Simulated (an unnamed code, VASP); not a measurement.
**Al: VASP beside the unnamed code**

```xyz
1
Lattice="0.0000 1.9914 1.9914 1.9914 0.0000 1.9914 1.9914 1.9914 0.0000" Properties=species:S:1:pos:R:3 pbc="T T T"
Al    0.0000    0.0000    0.0000
```

Alike in both runs: functional LDA; k mesh 34 × 34 × 34; occupations gaussian, width 0.1 eV; no spin polarisation.

The unnamed code relaxed the structure, and its values are those at the end. VASP's run is a single point on that final structure, the one shown.

```csv
,VASP,unnamed code
version,VASP 6.6.1,unnamed code
potentials or method,"VASP PAW LDA potentials, release 64 (Al)","scalar-relativistic, plane waves, PAW"
plane-wave cutoff (eV),520,420
valence electrons in the cell,3,3
```

The unnamed code gave:

| Quantity | Value |
| --- | --- |
| gap on the k mesh at the Fermi level (eV) | none |
| pressure (GPa) | 0.0 |

Q: What did VASP give for the same quantities?

A: gap on the k mesh at the Fermi level (eV): none; pressure (GPa): 0.1.

LDA's correlation is that of Perdew and Zunger in VASP and of Perdew and Wang (1992) in the unnamed code. A gap of «none» marks a metal or a gap that the smearing closes.

Cost of the runs:

|  | VASP | unnamed code |
| --- | --- | --- |
| wall time | not given | 4.8 s |
| run on | 1 core | 8 threads |
| processor | Intel Xeon Platinum 8488C (Sapphire Rapids) | AMD EPYC 7R43 (Zen 3) |
| launch command | `mpirun -np 1 vasp_std > vasp.out` | `dft run input.yaml --threads 8 --pin off --max-ram 16384MiB --backend cpu --events-out ev --progress --plain --runs-dir out` |

Each time is that of a single run on a shared host, so it is rough. The unnamed code's time covers its whole relaxation, of 5 steps. The unnamed code was a development build. These times show the scale of the cost.
